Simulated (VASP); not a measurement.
# Ti8C5 (R-3m) in VASP: single point with r2SCAN

Aim: the single point of Ti8C5 with r2SCAN.

Everything below comes from runs of VASP 6.6.1. Logs are shortened: lines on timing, memory, paths and dates and some standing lists are left out, and cuts for length are marked.

## (1) The cell of the first run

The structure is trigonal, space group R-3m (No. 166). The conventional cell has a = 6.176 Å, b = 6.176 Å, c = 15.027 Å, α = 90.00°, β = 90.00°, γ = 120.00°. Ti (site symmetry m) has 4 C at 2.11 to 2.18 Å and 12 Ti at 2.90 to 3.25 Å within 3.3 Å. Ti (site symmetry 3m) has 3 C at 2.12 Å and 3 Ti at 2.90 Å within 2.9 Å. C (site symmetry 2/m) has 6 Ti at 2.11 to 2.12 Å within 2.8 Å. C (site symmetry -3m) has 6 Ti at 2.18 Å within 2.9 Å. Within 2.9 Å of C (site symmetry -3m) lie 6 Ti at 2.18 Å.

## (2) Single point, r2SCAN (12.73 Å³/atom)

Input file POSCAR:

```
Ti8C5
1.0
    3.0878809453      1.7827888950      5.0089214642
   -3.0878809453      1.7827888950      5.0089214642
    0.0000000000     -3.5655777900      5.0089214642
Ti C
8 5
Direct
    0.2497909476      0.7654092517      0.2497909476
    0.2497909476      0.2497909476      0.7654092517
    0.7654092517      0.2497909476      0.2497909476
    0.2345907483      0.7502090524      0.7502090524
    0.7502090524      0.2345907483      0.7502090524
    0.7502090524      0.7502090524      0.2345907483
    0.2432266727      0.2432266727      0.2432266727
    0.7567733273      0.7567733273      0.7567733273
    0.0000000000      0.0000000000      0.5000000000
    0.5000000000      0.0000000000      0.0000000000
    0.0000000000      0.5000000000      0.0000000000
    0.5000000000      0.5000000000      0.5000000000
    0.0000000000      0.0000000000      0.0000000000
```

Input file INCAR.step1:

```
  PREC = Accurate
  ENCUT = 520
  ISMEAR = 0
  SIGMA = 0.1
  LREAL = False
  LASPH = True
  NELM = 100
  NBANDS = 70
  GGA = PE
  ALGO = Normal
  EDIFF = 1E-4
  LWAVE = True
  LCHARG = False
```

Input file INCAR.step2:

```
  PREC = Accurate
  ENCUT = 520
  EDIFF = 1E-6
  ISMEAR = 0
  SIGMA = 0.1
  LREAL = False
  LASPH = True
  NELM = 100
  ALGO = Normal
  ISIF = 2
  LWAVE = False
  LCHARG = False
  METAGGA = R2SCAN
  LMIXTAU = True
  NBANDS = 70
  ISTART = 1
```

Input file KPOINTS:

```
regular mesh
0
Gamma
  6 6 6
```

Potentials or basis: VASP PAW PBE potentials, release 64 (Ti_sv, C).

Command:

```
$ cat potpaw_PBE.64/Ti_sv/POTCAR potpaw_PBE.64/C/POTCAR > POTCAR
$ cp INCAR.step1 INCAR
$ mpirun -np 1 vasp_std > vasp.out
$ cp INCAR.step2 INCAR
$ mpirun -np 1 vasp_std > vasp.out
```

OUTCAR:

```text
PREC = Accurate
   ENCUT = 520
   EDIFF = 1E-6
   ISMEAR = 0
   LREAL = False
   LASPH = True
   NELM = 100
   ISIF = 2
   METAGGA = R2SCAN
   ISTART = 1

 ion  position               nearest neighbor table
   1  0.250  0.765  0.250-   9 2.11  10 2.11  13 2.18  12 2.18   7 2.90
   2  0.250  0.250  0.765-  10 2.11  11 2.11  13 2.18  12 2.18   7 2.90
   3  0.765  0.250  0.250-   9 2.11  11 2.11  13 2.18  12 2.18   7 2.90
   4  0.235  0.750  0.750-   9 2.11  11 2.11  13 2.18  12 2.18   8 2.90
   5  0.750  0.235  0.750-   9 2.11  10 2.11  13 2.18  12 2.18   8 2.90
   6  0.750  0.750  0.235-  10 2.11  11 2.11  13 2.18  12 2.18   8 2.90
   7  0.243  0.243  0.243-  10 2.12  11 2.12   9 2.12   3 2.90   1 2.90   2 2.90
   8  0.757  0.757  0.757-  10 2.12  11 2.12   9 2.12   5 2.90   4 2.90   6 2.90
   9  0.000  0.000  0.500-   1 2.11   3 2.11   4 2.11   5 2.11   7 2.12   8 2.12
  10  0.500  0.000  0.000-   2 2.11   6 2.11   5 2.11   1 2.11   7 2.12   8 2.12
  11  0.000  0.500  0.000-   2 2.11   6 2.11   4 2.11   3 2.11   7 2.12   8 2.12
  12  0.500  0.500  0.500-   1 2.18   3 2.18   4 2.18   5 2.18   2 2.18   6 2.18
  13  0.000  0.000  0.000-   1 2.18   3 2.18   4 2.18   5 2.18   2 2.18   6 2.18

  LATTYP: Found a trigonal (rhomboedric) cell.
 ALAT       =     6.1483850897
 COS(alpha) =     0.4955374053

  Lattice vectors:

 A1 = (   3.0878809453,   1.7827888950,   5.0089214642)
 A2 = (  -3.0878809453,   1.7827888950,   5.0089214642)
 A3 = (   0.0000000000,  -3.5655777900,   5.0089214642)

Analysis of symmetry for initial positions (statically):
=====================================================================
 Subroutine PRICEL returns:
 Original cell was already a primitive cell.

 Routine SETGRP: Setting up the symmetry group for a
 trigonal (rhombohedral) supercell.

 Subroutine GETGRP returns: Found 12 space group operations
 (whereof 12 operations were pure point group operations)
 out of a pool of 12 trial point group operations.

The static configuration has the point symmetry D_3d.

Analysis of symmetry for dynamics (positions and initial velocities):
=====================================================================
 Subroutine PRICEL returns:
 Original cell was already a primitive cell.

 Routine SETGRP: Setting up the symmetry group for a
 trigonal (rhombohedral) supercell.

 Subroutine GETGRP returns: Found 12 space group operations
 (whereof 12 operations were pure point group operations)
 out of a pool of 12 trial point group operations.

The dynamic configuration has the point symmetry D_3d.

 Subroutine INISYM returns: Found 12 space group operations
 (whereof 12 operations are pure point group operations),
 and found     1 'primitive' translations

----------------------------------------------------------------------------------------

                                     Primitive cell

  volume of cell :     165.4459

  direct lattice vectors                    reciprocal lattice vectors
     3.087880945  1.782788895  5.008921464     0.161923341  0.093486485  0.066547926
    -3.087880945  1.782788895  5.008921464    -0.161923341  0.093486485  0.066547926
     0.000000000 -3.565577790  5.008921464     0.000000000 -0.186972969  0.066547926

  length of vectors
     6.148385090  6.148385090  6.148385090     0.198462887  0.198462887  0.198462887

  position of ions in fractional coordinates (direct lattice)
     0.249790948  0.765409252  0.249790948
     0.249790948  0.249790948  0.765409252
     0.765409252  0.249790948  0.249790948
     0.234590748  0.750209052  0.750209052
     0.750209052  0.234590748  0.750209052
     0.750209052  0.750209052  0.234590748
     0.243226673  0.243226673  0.243226673
     0.756773327  0.756773327  0.756773327
     1.000000000  1.000000000  0.500000000
     0.500000000  0.000000000  1.000000000
     0.000000000  0.500000000  1.000000000
     0.500000000  0.500000000  0.500000000
     0.000000000  0.000000000  0.000000000

  ion indices of the primitive-cell ions
   primitive index   ion index
                 1           1
                 2           2
                 3           3
                 4           4
                 5           5
                 6           6
                 7           7
                 8           8
                 9           9
                10          10
                11          11
                12          12
                13          13

----------------------------------------------------------------------------------------

 KPOINTS: regular mesh

Automatic generation of k-mesh.
 Grid dimensions read from file:
 generate k-points for:    6    6    6

 Generating k-lattice:

  Cartesian coordinates                     Fractional coordinates (reciprocal lattice)
     0.026987224  0.015581081  0.011091321     0.166666667  0.000000000 -0.000000000
    -0.026987224  0.015581081  0.011091321     0.000000000  0.166666667 -0.000000000
     0.000000000 -0.031162162  0.011091321    -0.000000000 -0.000000000  0.166666667

  Length of vectors
     0.033077148  0.033077148  0.033077148

  Shift w.r.t. Gamma in fractional coordinates (k-lattice)
     0.000000000  0.000000000  0.000000000

 Subroutine IBZKPT returns following result:
 ===========================================

 Found     32 irreducible k-points:

 Following reciprocal coordinates:
            Coordinates               Weight
  0.000000  0.000000  0.000000      1.000000
  0.166667  0.000000  0.000000      6.000000
  0.333333  0.000000  0.000000      6.000000
  0.500000  0.000000  0.000000      3.000000
  0.166667  0.166667  0.000000      6.000000
  0.333333  0.166667  0.000000     12.000000
[... 16 lines left out ...]
  0.500000  0.500000  0.166667      6.000000
 -0.333333  0.500000  0.166667     12.000000
 [... further k-points ...]
   k-points           NKPTS =     32   k-points in BZ     NKDIM =     32   number of bands    NBANDS=     70
   number of dos      NEDOS =    301   number of ions     NIONS =     13
   total plane-waves  NPLWV = 110592
   dimension x,y,z NGX =    48 NGY =   48 NGZ =   48
   dimension x,y,z NGXF=    96 NGYF=   96 NGZF=   96
   ions per type =               8   5
   NGX,Y,Z   is equivalent  to a cutoff of  12.98, 12.98, 12.98 a.u.
   NGXF,Y,Z  is equivalent  to a cutoff of  25.96, 25.96, 25.96 a.u.
 SYSTEM =  unknown system
   PREC   = accura    normal or accurate (medium, high low for compatibility)
   ISTART =      1    job   : 0-new  1-cont  2-samecut
   ICHARG =      0    charge: 1-file 2-atom 10-const
   ISPIN  =      1    spin polarized calculation?
   LNONCOLLINEAR =      F non collinear calculations
   LSORBIT =      F    spin-orbit coupling
   LASPH  =      T    aspherical Exc in radial PAW
   ENCUT  =  520.0 eV  38.22 Ry    6.18 a.u.  11.43 11.43 11.43*2*pi/ulx,y,z
   NELM   =    100;   NELMIN=  2; NELMDL=  0     # of ELM steps
   EDIFF  = 0.1E-05   stopping-criterion for ELM
   LREAL  =      F    real-space projection
   EDIFFG = 0.1E-04   stopping-criterion for IOM
   NSW    =      0    number of steps for IOM
   IBRION =     -1    ionic relax: 0-MD 1-quasi-New 2-CG
   NFREE  =      0    steps in history (QN), initial steepest desc. (CG)
   ISIF   =      2    stress and relaxation
   ISYM   =      2    0-nonsym 1-usesym 2-fastsym
   POTIM  = 0.5000    time-step for ionic-motion
   TEBEG  =    0.0;   TEEND  =   0.0 temperature during run
   PSTRESS=    0.0 pullay stress
   NELECT =     116.0000    total number of electrons
   NUPDOWN=      -1.0000    fix difference up-down
   EMIN   =  10.00;   EMAX   =-10.00  energy-range for DOS
   EFERMI =   0.00;   METHOD = LEGACY
   ISMEAR =     0;   SIGMA  =   0.10  broadening in eV -4-tet -1-fermi 0-gaus
   EFERMI_NEDOS =   21; number of points for ismear=-14 and -15
   IALGO  =     38    algorithm
   IMIX   =      4    mixing-type and parameters
     AMIX     =   0.40;   BMIX     =  1.00
     AMIX_MAG =   1.60;   BMIX_MAG =  1.00
  volume/ion in A,a.u.               =      12.73        85.88
  Fermi-wavevector in a.u.,A,eV,Ry     =   1.454372  2.748365 28.779016  2.115198
  Thomas-Fermi vector in A             =   2.571530
   LORBIT       =      0    0 simple, 1 ext, 2 COOP (PROOUT), +10 PAW based schemes
   METAGGA = R2SCAN    functional components
   LHFCALC =     F    Hartree Fock is set to
   AEXX    =    0.0000 exact exchange contribution
   IVDW    =     0    specifies the selected vdW correction
   LEPSILON=     F    determine dielectric tensor
   LRPA    =     F    only Hartree local field effects (RPA)
 non-spin polarized calculation
 Gauss-broadening in eV      SIGMA  =   0.10
  energy-cutoff  :      520.00
  volume of cell :      165.45
 maximum number of plane-waves:      4483
 NGX is ok and might be reduce to    48

 number of electron     116.0000004 magnetization

 Free energy of the ion-electron system (eV)
  ---------------------------------------------------
  ext. energy  EPLUGINS =         0.00000000
  ---------------------------------------------------
  free energy    TOTEN  =      -164.33622823 eV

  energy without entropy =     -164.31377175  energy(sigma->0) =     -164.32499999

 E-fermi :   8.2386     XC(G=0): -12.7220

 val. band max:        8.2313388390   @ k =   0.5000   0.5000   0.1667
 cond. band min:       8.2753298683   @ k =   0.5000   0.5000   0.1667
 fundamental gap:      0.0439910294
 Fermi energy:         8.2386281425

 k-point     1 :       0.0000    0.0000    0.0000
  band No.  band energies     occupation
      1     -50.9259      2.00000
      2     -50.9063      2.00000
      3     -50.8067      2.00000
      4     -50.7780      2.00000
      5     -50.7780      2.00000
      6     -50.7765      2.00000
[... 62 lines left out ...]
     69      11.1829      0.00000
     70      11.2717      0.00000

 k-point     2 :       0.1667    0.0000    0.0000
  band No.  band energies     occupation
      1     -50.9236      2.00000
      2     -50.9065      2.00000
      3     -50.8059      2.00000
      4     -50.7810      2.00000
      5     -50.7766      2.00000
      6     -50.7757      2.00000
[... 62 lines left out ...]
     69      11.0708      0.00000
     70      11.1803      0.00000

 k-point     3 :       0.3333    0.0000    0.0000
  band No.  band energies     occupation
      1     -50.9181      2.00000
      2     -50.9078      2.00000
      3     -50.8031      2.00000
      4     -50.7887      2.00000
      5     -50.7733      2.00000
      6     -50.7730      2.00000
[... 1522 lines left out ...]
     69      10.6039      0.00000
     70      10.7786      0.00000

 k-point    24 :      -0.3333    0.5000    0.1667
  band No.  band energies     occupation
      1     -50.9123      2.00000
      2     -50.9085      2.00000
      3     -50.7976      2.00000
      4     -50.7900      2.00000
      5     -50.7820      2.00000
      6     -50.7705      2.00000
[... 62 lines left out ...]
     69      10.6899      0.00000
     70      10.8396      0.00000

 [... further k-points ...]

------------------------ aborting loop because EDIFF is reached ----------------------------------------

  FORCE on cell =-STRESS in cart. coord.  units (eV):
  Direction    XX          YY          ZZ          XY          YZ          ZX
  --------------------------------------------------------------------------------------
  -------------------------------------------------------------------------------------
  Total       -4.3262476     -4.3262476     -4.3560094      0.0000000      0.0000000      0.0000000
  in kB      -41.8953687    -41.8953687    -42.1835816      0.0000000      0.0000000      0.0000000
  external PRESSURE =     -41.9914397 kB  Pullay stress =       0.0000000 kB

 VOLUME and BASIS-vectors are now :
 -----------------------------------------------------------------------------
  energy-cutoff  :      520.00
  volume of cell :      165.45
      direct lattice vectors                 reciprocal lattice vectors
     3.087880945  1.782788895  5.008921464     0.161923341  0.093486485  0.066547926
    -3.087880945  1.782788895  5.008921464    -0.161923341  0.093486485  0.066547926
     0.000000000 -3.565577790  5.008921464     0.000000000 -0.186972969  0.066547926

 POSITION                                       TOTAL-FORCE (eV/Angst)
 -----------------------------------------------------------------------------------
     -1.59217      0.91924      6.33624         0.039368     -0.022729     -0.064968
      0.00000     -1.83848      6.33624         0.000000      0.045458     -0.064968
      1.59217      0.91924      6.33624        -0.039368     -0.022729     -0.064968
     -1.59217     -0.91924      8.69052         0.039368      0.022729      0.064968
      1.59217     -0.91924      8.69052        -0.039368      0.022729      0.064968
      0.00000      1.83848      8.69052         0.000000     -0.045458      0.064968
      0.00000      0.00000      3.65491         0.000000     -0.000000      0.088439
      0.00000      0.00000     11.37185         0.000000     -0.000000     -0.088439
      0.00000     -1.78279      2.50446         0.000000     -0.000000     -0.000000
      1.54394      0.89139      2.50446         0.000000     -0.000000     -0.000000
     -1.54394      0.89139      2.50446         0.000000     -0.000000     -0.000000
      0.00000      0.00000      7.51338         0.000000     -0.000000     -0.000000
      0.00000      0.00000      0.00000         0.000000     -0.000000     -0.000000
 -----------------------------------------------------------------------------------
    total drift:                                0.000000      0.000000     -0.000000

  FREE ENERGIE OF THE ION-ELECTRON SYSTEM (eV)
  ---------------------------------------------------
  free  energy   TOTEN  =      -164.3362282333 eV

  energy  without entropy=     -164.3137717458  energy(sigma->0) =     -164.32499999
```

Run time: 55 min. Hardware: 1 thread of Intel Xeon 8259CL, shared host; peak memory 0.52 GiB.

What came out:

```
Free energy            : -164.3362 eV
Pressure               : -4.2 GPa
Largest force          : 0.088 eV/Å
Band gap on the k mesh : zero (bands 58 and 59 overlap by 0.06 eV)
```

Forces on the atoms (eV/Å):
```
Ti   0.039 -0.023 -0.065
Ti   0.000  0.045 -0.065
Ti  -0.039 -0.023 -0.065
Ti   0.039  0.023  0.065
Ti  -0.039  0.023  0.065
Ti   0.000 -0.045  0.065
Ti   0.000  0.000  0.088
Ti   0.000  0.000 -0.088
C    0.000  0.000  0.000
C    0.000  0.000  0.000
C    0.000  0.000  0.000
C    0.000  0.000  0.000
C    0.000  0.000  0.000
```

Caveat: the cell stands under tension; the PAW data sets were made with another functional, which shifts forces and pressure a little.

The gap in the log of VASP goes by the Fermi energy; the results here count the filled bands.